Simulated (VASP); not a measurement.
Runs of VASP 6.6.1 on LiNbO3. The structure is that of space group R3c (No. 161), or close to it. The cells are those of the table. 

```tsv
cell	gap on the mesh (eV)	pressure (GPa)	largest force (eV/Å)
a = 5.567 Å, angles 55.0°, 10 atoms	(c)	-12.4	0.67
a = 5.334 Å, angles 55.0°, 10 atoms	3.78	18.1	1.02
a = 5.637 Å, angles 53.7°, 10 atoms	(a)	-12.0	0.61
a = 5.573 Å, angles 54.4°, 10 atoms	3.28	-9.4	0.47
a = 5.270 Å, angles 56.4°, 10 atoms	3.80	(b)	0.91
```

Alike in all rows: task single point; level LDA; potentials or basis VASP PAW LDA potentials, release 64 (Li_sv, Nb_sv, O); no spin polarisation; k mesh 6 × 6 × 6; cutoff (eV) 750; smearing gaussian 0.05 eV.

Question: Fill in the values left out.

Answer: (a) 3.20; (b) 17.4; (c) 3.23.

Caveats: the cell stands under tension (at least some runs); the stress differs along the axes, from 15 to 20 GPa (at least some runs); forces of over 1 eV/Å act on the atoms, so gaps and moduli don't describe the material at rest (at least some runs); the stress differs along the axes, from -17 to -10 GPa (at least some runs); the cell stands under pressure (at least some runs).

A k mesh can miss the band edges, and the runs leave out spin-orbit coupling on Nb.

Timing: 5 timed runs behind this (LDA single point; inputs of 10 atoms) needed 6.2 to 11 min of wall time each (median 8.2 min), on one MPI rank of virtual AMD Turin. Launch command: `mpirun -np 1 vasp_std > vasp.out`. The hosts were shared with other jobs.
